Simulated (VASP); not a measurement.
Set up this calculation in VASP 6.6.1, as the native input.

| Item | Value |
| --- | --- |
| Task | single point |
| Functional | r2SCAN |
| Potentials or basis | VASP PAW PBE potentials, release 64 (Ti_sv) |
| Cutoff | 520 eV |
| k mesh | 18 × 18 × 12 |
| Occupations | gaussian, width 0.1 eV |
| Spin | no spin polarisation |
| Dipole correction | no |
| Further INCAR settings | ALGO = Normal; EDIFF = 1e-06; NBANDS = 19 |

Crystal: Ti.

```
Ti
1.0
     2.05515    2.05515    0.00000
    -2.05515    2.05515    0.00000
     0.00000    0.00000    4.35692
Ti
2
Direct
  0.00000 0.00000 0.00000
  0.50000 0.50000 0.50000
```

This cell differs from its parent crystal: strain along c alone, the other axes held: +6.0 %.

One way to write it, as run:

POSCAR

```
Ti
1.0
    2.0551516152      2.0551516152      0.0000000000
   -2.0551516152      2.0551516152      0.0000000000
    0.0000000000      0.0000000000      4.3569214243
Ti
2
Direct
    0.0000000000      0.0000000000      0.0000000000
    0.5000000000      0.5000000000      0.5000000000
```

INCAR.step1

```
PREC = Accurate ; ENCUT = 520
ISMEAR = 0 ; SIGMA = 0.1
LREAL = F ; LASPH = T
NELM = 80 ; NBANDS = 19
GGA = PE ; ALGO = Normal
EDIFF = 1E-4 ; LWAVE = T
LCHARG = F
```

INCAR.step2

```
PREC = Accurate ; ENCUT = 520
EDIFF = 1E-6 ; ISMEAR = 0
SIGMA = 0.1 ; LREAL = F
LASPH = T ; NELM = 80
ALGO = Normal ; ISIF = 2
LWAVE = F ; LCHARG = T
METAGGA = R2SCAN ; LMIXTAU = T
LELF = T ; LVHAR = T
NBANDS = 19 ; ISTART = 1
```

KPOINTS

```
regular mesh
0
Gamma
  18 18 12
```

Potentials or basis: VASP PAW PBE potentials, release 64 (Ti_sv).

Command:

```console
$ cat potpaw_PBE.64/Ti_sv/POTCAR > POTCAR
$ cp INCAR.step1 INCAR
$ mpirun -np 1 vasp_std > vasp.out
$ cp INCAR.step2 INCAR
$ mpirun -np 1 vasp_std > vasp.out
```

Results of the run:

```
Pressure               : -5.6 GPa
Band gap on the k mesh : zero (bands 12 and 13 overlap by 1.30 eV)
```

Caveat: the cell differs from its parent crystal (strain along c alone, the other axes held: +6.0 %); the cell stands under tension; the PAW data sets were made with another functional, which shifts forces and pressure a little.

Wall time 12 min on 1 thread of AMD EPYC 7R13 Processor (Zen 3) (shared host), peak memory 0.29 GiB.
